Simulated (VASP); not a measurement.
# CsPbBr3 (Pm-3m) in VASP: single point with PBE

Aim: the single point of CsPbBr3 with PBE.

Everything below comes from runs of VASP 6.6.1. Logs are shortened: lines on timing, memory, paths and dates and some standing lists are left out, and cuts for length are marked.

### Step 1. The cell of the first run

It takes space group Pm-3m (No. 221, cubic). Conventional cell: a = 5.870 Å, b = 5.870 Å, c = 5.870 Å, α = 90.00°, β = 90.00°, γ = 90.00°. Within 5.4 Å of Cs (site symmetry m-3m) lie 12 Br at 4.15 Å and 8 Pb at 5.08 Å. Pb (site symmetry m-3m) has 6 Br at 2.94 Å within 3.9 Å. Within 3.9 Å of Br (site symmetry 4/mmm) lie 2 Pb at 2.94 Å.

### Step 2. Single point, PBE

Contents of POSCAR:

```
CsPbBr3
1.0
    5.8700000000      0.0000000000      0.0000000000
    0.0000000000      5.8700000000      0.0000000000
    0.0000000000      0.0000000000      5.8700000000
Cs Pb Br
1 1 3
Direct
    0.0000000000      0.0000000000      0.0000000000
    0.5000000000      0.5000000000      0.5000000000
    0.0000000000      0.5000000000      0.5000000000
    0.5000000000      0.0000000000      0.5000000000
    0.5000000000      0.5000000000      0.0000000000
```

Contents of INCAR.step1:

```
ALGO     = Normal         # electronic algorithm
EDIFF    = 1E-6           # SCF threshold, eV
ENCUT    = 400            # plane-wave cutoff, eV
GGA      = PE             # functional
GGA_COMPAT= False        
ISIF     = 2              # what is computed and relaxed
ISMEAR   = 0              # smearing method
LASPH    = True           # aspherical terms in the spheres
LCHARG   = True           # write CHGCAR
LORBIT   = 11             # projections on sites
LREAL    = False          # projectors in reciprocal space
LWAVE    = False          # write WAVECAR
NBANDS   = 30             # bands
NEDOS    = 2001           # points of the DOS
NELM     = 120            # most SCF steps
PREC     = Accurate       # precision mode
SIGMA    = 0.01           # smearing width, eV
```

Contents of KPOINTS.step1:

```
k-points
0
Gamma
  4 4 4
```

Contents of INCAR.step2:

```
ALGO     = Normal         # electronic algorithm
EDIFF    = 1E-6           # SCF threshold, eV
ENCUT    = 400            # plane-wave cutoff, eV
GGA      = PE             # functional
GGA_COMPAT= False        
ICHARG   = 11             # starting density
ISIF     = 2              # what is computed and relaxed
ISMEAR   = -5             # smearing method
LASPH    = True           # aspherical terms in the spheres
LCHARG   = False          # write CHGCAR
LORBIT   = 11             # projections on sites
LREAL    = False          # projectors in reciprocal space
LWAVE    = False          # write WAVECAR
NBANDS   = 30             # bands
NEDOS    = 1001           # points of the DOS
NELM     = 120            # most SCF steps
PREC     = Accurate       # precision mode
SIGMA    = 0.01           # smearing width, eV
```

Contents of KPOINTS.step2:

```
k-points
0
Gamma
  6 6 6
```

Potentials or basis: VASP PAW PBE potentials, release 64 (Cs_sv, Pb_d, Br).

On the command line:

```bash
$ cat potpaw_PBE.64/Cs_sv/POTCAR potpaw_PBE.64/Pb_d/POTCAR potpaw_PBE.64/Br/POTCAR > POTCAR
$ cp INCAR.step1 INCAR
$ cp KPOINTS.step1 KPOINTS
$ mpirun -np 1 vasp_std > vasp.out
$ cp INCAR.step2 INCAR
$ cp KPOINTS.step2 KPOINTS
$ mpirun -np 1 vasp_std > vasp.out
```

OUTCAR:

```text
EDIFF = 1E-6
   ENCUT = 400
   GGA = PE
   ICHARG = 11
   ISIF = 2
   ISMEAR = -5
   LASPH = True
   LORBIT = 11
   LREAL = False
   NELM = 120
   PREC = Accurate

 ion  position               nearest neighbor table
   1  0.000  0.000  0.000-
   2  0.500  0.500  0.500-   3 2.94   4 2.94   5 2.94   5 2.94   4 2.94   3 2.94
   3  0.000  0.500  0.500-   2 2.94   2 2.94
   4  0.500  0.000  0.500-   2 2.94   2 2.94
   5  0.500  0.500  0.000-   2 2.94   2 2.94

  LATTYP: Found a simple cubic cell.
 ALAT       =     5.8700000000

  Lattice vectors:

 A1 = (   5.8700000000,   0.0000000000,   0.0000000000)
 A2 = (   0.0000000000,   5.8700000000,   0.0000000000)
 A3 = (   0.0000000000,   0.0000000000,   5.8700000000)

Analysis of symmetry for initial positions (statically):
=====================================================================
 Subroutine PRICEL returns:
 Original cell was already a primitive cell.

 Routine SETGRP: Setting up the symmetry group for a
 simple cubic supercell.

 Subroutine GETGRP returns: Found 48 space group operations
 (whereof 48 operations were pure point group operations)
 out of a pool of 48 trial point group operations.

The static configuration has the point symmetry O_h .

Analysis of symmetry for dynamics (positions and initial velocities):
=====================================================================
 Subroutine PRICEL returns:
 Original cell was already a primitive cell.

 Routine SETGRP: Setting up the symmetry group for a
 simple cubic supercell.

 Subroutine GETGRP returns: Found 48 space group operations
 (whereof 48 operations were pure point group operations)
 out of a pool of 48 trial point group operations.

The dynamic configuration has the point symmetry O_h .

 Subroutine INISYM returns: Found 48 space group operations
 (whereof 48 operations are pure point group operations),
 and found     1 'primitive' translations

----------------------------------------------------------------------------------------

                                     Primitive cell

  volume of cell :     202.2620

  direct lattice vectors                    reciprocal lattice vectors
     5.870000000  0.000000000  0.000000000     0.170357751  0.000000000  0.000000000
     0.000000000  5.870000000  0.000000000     0.000000000  0.170357751  0.000000000
     0.000000000  0.000000000  5.870000000     0.000000000  0.000000000  0.170357751

  length of vectors
     5.870000000  5.870000000  5.870000000     0.170357751  0.170357751  0.170357751

  position of ions in fractional coordinates (direct lattice)
     0.000000000  0.000000000  0.000000000
     0.500000000  0.500000000  0.500000000
     0.000000000  0.500000000  0.500000000
     0.500000000  0.000000000  0.500000000
     0.500000000  0.500000000  0.000000000

  ion indices of the primitive-cell ions
   primitive index   ion index
                 1           1
                 2           2
                 3           3
                 4           4
                 5           5

----------------------------------------------------------------------------------------

 KPOINTS: k-points

Automatic generation of k-mesh.
 Grid dimensions read from file:
 generate k-points for:    6    6    6

 Generating k-lattice:

  Cartesian coordinates                     Fractional coordinates (reciprocal lattice)
     0.028392959  0.000000000  0.000000000     0.166666667  0.000000000  0.000000000
     0.000000000  0.028392959  0.000000000     0.000000000  0.166666667  0.000000000
     0.000000000  0.000000000  0.028392959     0.000000000  0.000000000  0.166666667

  Length of vectors
     0.028392959  0.028392959  0.028392959

  Shift w.r.t. Gamma in fractional coordinates (k-lattice)
     0.000000000  0.000000000  0.000000000

 TETIRR: Found    104 inequivalent tetrahedra from     1296

 Subroutine IBZKPT returns following result:
 ===========================================

 Found     20 irreducible k-points:

 Following reciprocal coordinates:
            Coordinates               Weight
  0.000000  0.000000  0.000000      1.000000
  0.166667  0.000000  0.000000      6.000000
  0.333333  0.000000  0.000000      6.000000
  0.500000  0.000000  0.000000      3.000000
  0.166667  0.166667  0.000000     12.000000
  0.333333  0.166667  0.000000     24.000000
[... 12 lines left out ...]
  0.500000  0.500000  0.333333      6.000000
  0.500000  0.500000  0.500000      1.000000
   k-points           NKPTS =     20   k-points in BZ     NKDIM =     20   number of bands    NBANDS=     30
   number of dos      NEDOS =   1001   number of ions     NIONS =      5
   total plane-waves  NPLWV =  64000
   dimension x,y,z NGX =    40 NGY =   40 NGZ =   40
   dimension x,y,z NGXF=    80 NGYF=   80 NGZF=   80
   ions per type =               1   1   3
   NGX,Y,Z   is equivalent  to a cutoff of  11.33, 11.33, 11.33 a.u.
   NGXF,Y,Z  is equivalent  to a cutoff of  22.66, 22.66, 22.66 a.u.
 SYSTEM =  unknown system
   PREC   = accura    normal or accurate (medium, high low for compatibility)
   ISTART =      0    job   : 0-new  1-cont  2-samecut
   ICHARG =     11    charge: 1-file 2-atom 10-const
   ISPIN  =      1    spin polarized calculation?
   LNONCOLLINEAR =      F non collinear calculations
   LSORBIT =      F    spin-orbit coupling
   LASPH  =      T    aspherical Exc in radial PAW
   ENCUT  =  400.0 eV  29.40 Ry    5.42 a.u.   9.57  9.57  9.57*2*pi/ulx,y,z
   NELM   =    120;   NELMIN=  2; NELMDL=  0     # of ELM steps
   EDIFF  = 0.1E-05   stopping-criterion for ELM
   LREAL  =      F    real-space projection
   EDIFFG = 0.1E-04   stopping-criterion for IOM
   NSW    =      0    number of steps for IOM
   IBRION =     -1    ionic relax: 0-MD 1-quasi-New 2-CG
   NFREE  =      0    steps in history (QN), initial steepest desc. (CG)
   ISIF   =      2    stress and relaxation
   ISYM   =      2    0-nonsym 1-usesym 2-fastsym
   POTIM  = 0.5000    time-step for ionic-motion
   TEBEG  =    0.0;   TEEND  =   0.0 temperature during run
   PSTRESS=    0.0 pullay stress
   NELECT =      44.0000    total number of electrons
   NUPDOWN=      -1.0000    fix difference up-down
   EMIN   =  10.00;   EMAX   =-10.00  energy-range for DOS
   EFERMI =   0.00;   METHOD = LEGACY
   ISMEAR =    -5;   SIGMA  =   0.01  broadening in eV -4-tet -1-fermi 0-gaus
   EFERMI_NEDOS =   21; number of points for ismear=-14 and -15
   IALGO  =     38    algorithm
   IMIX   =      4    mixing-type and parameters
     AMIX     =   0.40;   BMIX     =  1.00
     AMIX_MAG =   1.60;   BMIX_MAG =  1.00
  volume/ion in A,a.u.               =      40.45       272.99
  Fermi-wavevector in a.u.,A,eV,Ry     =   0.984587  1.860600 13.189657  0.969412
  Thomas-Fermi vector in A             =   2.115831
   LORBIT       =     11    0 simple, 1 ext, 2 COOP (PROOUT), +10 PAW based schemes
   GGA     = PE    functional components
   LHFCALC =     F    Hartree Fock is set to
   AEXX    =    0.0000 exact exchange contribution
   IVDW    =     0    specifies the selected vdW correction
   LEPSILON=     F    determine dielectric tensor
   LRPA    =     F    only Hartree local field effects (RPA)
 non-spin polarized calculation
 Fermi weights with tetrahedron method with Bloechl corrections
  energy-cutoff  :      400.00
  volume of cell :      202.26
 maximum number of plane-waves:      3743
 NGX is ok and might be reduce to    40

 number of electron      44.0000012 magnetization

 Free energy of the ion-electron system (eV)
  ---------------------------------------------------
  ext. energy  EPLUGINS =         0.00000000
  ---------------------------------------------------
  free energy    TOTEN  =       -15.83531332 eV

  energy without entropy =      -15.83531332  energy(sigma->0) =      -15.83531332

 E-fermi :   1.3543     XC(G=0):  -7.6396

 val. band max:        1.3260030732   @ k =   0.5000   0.5000   0.5000
 cond. band min:       2.8534888386   @ k =   0.5000   0.5000   0.5000
 fundamental gap:      1.5274857654
 Fermi energy:         1.3543013608

 k-point     1 :       0.0000    0.0000    0.0000
  band No.  band energies     occupation
      1     -20.1720      2.00000
      2     -15.5781      2.00000
      3     -15.5781      2.00000
      4     -15.4118      2.00000
      5     -15.4118      2.00000
      6     -15.4118      2.00000
[... 22 lines left out ...]
     29       7.3336      0.00000
     30       7.3336      0.00000

 k-point     2 :       0.1667    0.0000    0.0000
  band No.  band energies     occupation
      1     -20.1717      2.00000
      2     -15.5780      2.00000
      3     -15.5624      2.00000
      4     -15.4121      2.00000
      5     -15.4121      2.00000
      6     -15.4118      2.00000
[... 22 lines left out ...]
     29       6.4539      0.00000
     30       7.2767      0.00000

 k-point     3 :       0.3333    0.0000    0.0000
  band No.  band energies     occupation
      1     -20.1712      2.00000
      2     -15.5780      2.00000
      3     -15.5305      2.00000
      4     -15.4126      2.00000
      5     -15.4126      2.00000
      6     -15.4118      2.00000
[... 22 lines left out ...]
     29       6.5784      0.00000
     30       7.4181      0.00000

 k-point     4 :       0.5000    0.0000    0.0000
  band No.  band energies     occupation
      1     -20.1709      2.00000
      2     -15.5779      2.00000
      3     -15.5142      2.00000
      4     -15.4128      2.00000
      5     -15.4128      2.00000
      6     -15.4118      2.00000
[... 484 lines left out ...]
     29       6.7706      0.00000
     30       7.2980      0.00000

 k-point    19 :       0.5000    0.5000    0.3333
  band No.  band energies     occupation
      1     -20.1694      2.00000
      2     -15.4942      2.00000
      3     -15.4756      2.00000
      4     -15.4139      2.00000
      5     -15.4136      2.00000
      6     -15.4136      2.00000
[... 22 lines left out ...]
     29       6.6056      0.00000
     30       7.4486      0.00000

 k-point    20 :       0.5000    0.5000    0.5000
  band No.  band energies     occupation
      1     -20.1692      2.00000
      2     -15.4756      2.00000
      3     -15.4756      2.00000
      4     -15.4139      2.00000
      5     -15.4139      2.00000
      6     -15.4139      2.00000
[... 22 lines left out ...]
     29       6.4856      0.00000
     30       7.6829      0.00000

------------------------ aborting loop because EDIFF is reached ----------------------------------------

  FORCE on cell =-STRESS in cart. coord.  units (eV):
  Direction    XX          YY          ZZ          XY          YZ          ZX
  --------------------------------------------------------------------------------------
  -------------------------------------------------------------------------------------
  Total        1.7271490      1.7271490      1.7271490     -0.0000000     -0.0000000      0.0000000
  in kB       13.6812599     13.6812599     13.6812599     -0.0000000     -0.0000000      0.0000000
  external PRESSURE =      13.6812599 kB  Pullay stress =       0.0000000 kB

 VOLUME and BASIS-vectors are now :
 -----------------------------------------------------------------------------
  energy-cutoff  :      400.00
  volume of cell :      202.26
      direct lattice vectors                 reciprocal lattice vectors
     5.870000000  0.000000000  0.000000000     0.170357751  0.000000000  0.000000000
     0.000000000  5.870000000  0.000000000     0.000000000  0.170357751  0.000000000
     0.000000000  0.000000000  5.870000000     0.000000000  0.000000000  0.170357751

 POSITION                                       TOTAL-FORCE (eV/Angst)
 -----------------------------------------------------------------------------------
      0.00000      0.00000      0.00000         0.000000      0.000000      0.000000
      2.93500      2.93500      2.93500         0.000000      0.000000      0.000000
      0.00000      2.93500      2.93500         0.000000      0.000000      0.000000
      2.93500      0.00000      2.93500         0.000000      0.000000      0.000000
      2.93500      2.93500      0.00000         0.000000      0.000000      0.000000
 -----------------------------------------------------------------------------------
    total drift:                               -0.000000      0.000000     -0.000000

  FREE ENERGIE OF THE ION-ELECTRON SYSTEM (eV)
  ---------------------------------------------------
  free  energy   TOTEN  =       -15.8353133190 eV

  energy  without entropy=      -15.8353133190  energy(sigma->0) =      -15.83531332

 total charge

# of ion       s       p       d       tot
------------------------------------------
    1        1.838   4.712   0.011   6.562
    2        1.503   0.482   9.854  11.839
    3        1.611   3.256   0.008   4.876
    4        1.611   3.256   0.008   4.876
    5        1.611   3.256   0.008   4.876
--------------------------------------------------
tot          8.175  14.964   9.889  33.028
```

Run time: 2.1 min. Hardware: 1 thread of Intel Xeon 8481C, shared host; peak memory 0.27 GiB.

What came out:

```yaml
Valence_electrons_inside_the_program's_atomic_spheres: Cs 6.56; Pb 11.84; Br 4.88
```

Caveat: spin-orbit coupling is left out, which moves the levels of the heavy elements.
